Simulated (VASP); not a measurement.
# BaTiO3 (Pm-3m) in VASP: single point with PBE

Aim: the single point of BaTiO3 with PBE.

Program: VASP 6.6.1. These are calculated values, not measurements. Logs are shortened: lines on timing, memory, paths and dates and some standing lists are left out, and cuts for length are marked.

**1. The cell of the first run**

It takes space group Pm-3m (No. 221, cubic). Conventional cell: a = 3.969 Å, b = 3.969 Å, c = 3.969 Å, α = 90.00°, β = 90.00°, γ = 90.00°. Ba (site symmetry m-3m) has 12 O at 2.81 Å and 8 Ti at 3.44 Å within 3.7 Å. Within 2.6 Å of Ti (site symmetry m-3m) lie 6 O at 1.98 Å. O (site symmetry 4/mmm) has 2 Ti at 1.98 Å within 2.6 Å.

**2. Single point, PBE**

File INCAR:

```
ALGO = Normal ; EDIFF = 1E-6
ENCUT = 600 ; GGA = PE
GGA_COMPAT = False ; ISIF = 2
ISMEAR = -1 ; LASPH = True
LCHARG = True ; LELF = True
LREAL = False ; LVHAR = True
LWAVE = False ; NBANDS = 28
NELM = 120 ; PREC = Accurate
SIGMA = 0.1
```

File KPOINTS:

```
k-points
0
Gamma
  7 7 7
```

File POSCAR:

```
BaTiO3
1.0
    3.9687040000      0.0000000000      0.0000000000
    0.0000000000      3.9687040000      0.0000000000
    0.0000000000      0.0000000000      3.9687040000
Ba Ti O
1 1 3
Direct
    0.0000000000      0.0000000000      0.0000000000
    0.5000000000      0.5000000000      0.5000000000
    0.0000000000      0.5000000000      0.5000000000
    0.5000000000      0.0000000000      0.5000000000
    0.5000000000      0.5000000000      0.0000000000
```

Potentials or basis: VASP PAW PBE potentials, release 64 (Ba_sv, Ti_sv, O).

Launch:

```
$ cat potpaw_PBE.64/Ba_sv/POTCAR potpaw_PBE.64/Ti_sv/POTCAR potpaw_PBE.64/O/POTCAR > POTCAR
$ mpirun -np 1 vasp_std > vasp.out
```

OUTCAR:

```text
EDIFF = 1E-6
   ENCUT = 600
   GGA = PE
   ISIF = 2
   ISMEAR = -1
   LASPH = True
   LREAL = False
   NELM = 120
   PREC = Accurate

 ion  position               nearest neighbor table
   1  0.000  0.000  0.000-   3 2.81   4 2.81   5 2.81   3 2.81   4 2.81   3 2.81   5 2.81   3 2.81
                             4 2.81   5 2.81   4 2.81   5 2.81   2 3.44   2 3.44   2 3.44   2 3.44
   2  0.500  0.500  0.500-   3 1.98   4 1.98   5 1.98   5 1.98   4 1.98   3 1.98   1 3.44   1 3.44
                             1 3.44   1 3.44   1 3.44   1 3.44   1 3.44   1 3.44
   3  0.000  0.500  0.500-   2 1.98   2 1.98   1 2.81   1 2.81   1 2.81   1 2.81
   4  0.500  0.000  0.500-   2 1.98   2 1.98   1 2.81   1 2.81   1 2.81   1 2.81
   5  0.500  0.500  0.000-   2 1.98   2 1.98   1 2.81   1 2.81   1 2.81   1 2.81

  LATTYP: Found a simple cubic cell.
 ALAT       =     3.9687040000

  Lattice vectors:

 A1 = (   3.9687040000,   0.0000000000,   0.0000000000)
 A2 = (   0.0000000000,   3.9687040000,   0.0000000000)
 A3 = (   0.0000000000,   0.0000000000,   3.9687040000)

Analysis of symmetry for initial positions (statically):
=====================================================================
 Subroutine PRICEL returns:
 Original cell was already a primitive cell.

 Routine SETGRP: Setting up the symmetry group for a
 simple cubic supercell.

 Subroutine GETGRP returns: Found 48 space group operations
 (whereof 48 operations were pure point group operations)
 out of a pool of 48 trial point group operations.

The static configuration has the point symmetry O_h .

Analysis of symmetry for dynamics (positions and initial velocities):
=====================================================================
 Subroutine PRICEL returns:
 Original cell was already a primitive cell.

 Routine SETGRP: Setting up the symmetry group for a
 simple cubic supercell.

 Subroutine GETGRP returns: Found 48 space group operations
 (whereof 48 operations were pure point group operations)
 out of a pool of 48 trial point group operations.

The dynamic configuration has the point symmetry O_h .

 Subroutine INISYM returns: Found 48 space group operations
 (whereof 48 operations are pure point group operations),
 and found     1 'primitive' translations

----------------------------------------------------------------------------------------

                                     Primitive cell

  volume of cell :      62.5095
[... 90 lines left out ...]
   EDIFF  = 0.1E-05   stopping-criterion for ELM
   LREAL  =      F    real-space projection
   EDIFFG = 0.1E-04   stopping-criterion for IOM
   NSW    =      0    number of steps for IOM
   IBRION =     -1    ionic relax: 0-MD 1-quasi-New 2-CG
   NFREE  =      0    steps in history (QN), initial steepest desc. (CG)
   ISIF   =      2    stress and relaxation
   ISYM   =      2    0-nonsym 1-usesym 2-fastsym
   POTIM  = 0.5000    time-step for ionic-motion
   TEBEG  =    0.0;   TEEND  =   0.0 temperature during run
   PSTRESS=    0.0 pullay stress
   NELECT =      40.0000    total number of electrons
   NUPDOWN=      -1.0000    fix difference up-down
   EMIN   =  10.00;   EMAX   =-10.00  energy-range for DOS
   EFERMI =   0.00;   METHOD = LEGACY
   ISMEAR =    -1;   SIGMA  =   0.10  broadening in eV -4-tet -1-fermi 0-gaus
   EFERMI_NEDOS =   21; number of points for ismear=-14 and -15
   IALGO  =     38    algorithm
   IMIX   =      4    mixing-type and parameters
     AMIX     =   0.40;   BMIX     =  1.00
     AMIX_MAG =   1.60;   BMIX_MAG =  1.00
  volume/ion in A,a.u.               =      12.50        84.37
  Fermi-wavevector in a.u.,A,eV,Ry     =   1.410737  2.665907 27.078035  1.990179
  Thomas-Fermi vector in A             =   2.532660
   LORBIT       =      0    0 simple, 1 ext, 2 COOP (PROOUT), +10 PAW based schemes
   GGA     = PE    functional components
   LHFCALC =     F    Hartree Fock is set to
   AEXX    =    0.0000 exact exchange contribution
   IVDW    =     0    specifies the selected vdW correction
   LEPSILON=     F    determine dielectric tensor
   LRPA    =     F    only Hartree local field effects (RPA)
 non-spin polarized calculation
  energy-cutoff  :      600.00
  volume of cell :       62.51
 maximum number of plane-waves:      2103
 NGX is ok and might be reduce to    32

 number of electron      39.9999980 magnetization

 Free energy of the ion-electron system (eV)
  ---------------------------------------------------
  ext. energy  EPLUGINS =         0.00000000
  ---------------------------------------------------
  free energy    TOTEN  =       -39.90899526 eV

  energy without entropy =      -39.90896515  energy(sigma->0) =      -39.90898020

 E-fermi :   4.9756     XC(G=0): -11.3946

 val. band max:        3.9685628471   @ k =   0.4286   0.4286   0.4286
 cond. band min:       5.8284284088   @ k =   0.0000   0.0000   0.0000
 fundamental gap:      1.8598655617
 Fermi energy:         4.9755693620

 k-point     1 :       0.0000    0.0000    0.0000
  band No.  band energies     occupation
      1     -52.4968      2.00000
      2     -28.7225      2.00000
      3     -28.7225      2.00000
      4     -28.7225      2.00000
      5     -20.7246      2.00000
      6     -12.9194      2.00000
[... 609 lines left out ...]
     27      11.8505      0.00000
     28      11.8505      0.00000

------------------------ aborting loop because EDIFF is reached ----------------------------------------

  FORCE on cell =-STRESS in cart. coord.  units (eV):
  Direction    XX          YY          ZZ          XY          YZ          ZX
  --------------------------------------------------------------------------------------
  -------------------------------------------------------------------------------------
  Total        3.3216477      3.3216477      3.3216477     -0.0000000     -0.0000000      0.0000000
  in kB       85.1369363     85.1369363     85.1369363     -0.0000000     -0.0000000      0.0000000
  external PRESSURE =      85.1369363 kB  Pullay stress =       0.0000000 kB

 VOLUME and BASIS-vectors are now :
 -----------------------------------------------------------------------------
  energy-cutoff  :      600.00
  volume of cell :       62.51
      direct lattice vectors                 reciprocal lattice vectors
     3.968704000  0.000000000  0.000000000     0.251971424  0.000000000  0.000000000
     0.000000000  3.968704000  0.000000000     0.000000000  0.251971424  0.000000000
     0.000000000  0.000000000  3.968704000     0.000000000  0.000000000  0.251971424

 POSITION                                       TOTAL-FORCE (eV/Angst)
 -----------------------------------------------------------------------------------
      0.00000      0.00000      0.00000         0.000000      0.000000      0.000000
      1.98435      1.98435      1.98435         0.000000      0.000000      0.000000
      0.00000      1.98435      1.98435         0.000000      0.000000      0.000000
      1.98435      0.00000      1.98435         0.000000      0.000000      0.000000
      1.98435      1.98435      0.00000         0.000000      0.000000      0.000000
 -----------------------------------------------------------------------------------
    total drift:                                0.000000     -0.000000     -0.000000

  FREE ENERGIE OF THE ION-ELECTRON SYSTEM (eV)
  ---------------------------------------------------
  free  energy   TOTEN  =       -39.9089952622 eV

  energy  without entropy=      -39.9089651477  energy(sigma->0) =      -39.90898020
```

stdout:

```text
POSCAR found type information on POSCAR BaTiO
 POSCAR found :  3 types and       5 ions
 scaLAPACK will be used
 LDA part: xc-table for (Slater+PW92), standard interpolation
 POSCAR, INCAR and KPOINTS ok, starting setup
 FFT: planning ... GRIDC
 FFT: planning ... GRID_SOFT
 FFT: planning ... GRID
 WAVECAR not read
 entering main loop
```

Wall time 42 s (1 thread of Intel Xeon (Emerald Rapids), shared host); peak memory 0.2 GiB.

Results:

| Quantity | Value |
| --- | --- |
| Free energy | -39.9090 eV |
| Pressure | 8.5 GPa |
| Band gap on the k mesh | 1.86 eV (least direct gap 1.92 eV) |

Caveat: the cell stands under pressure; spin-orbit coupling is left out, which moves the levels of the heavy elements; an odd mesh through Γ misses points on the zone boundary, where band edges can lie.
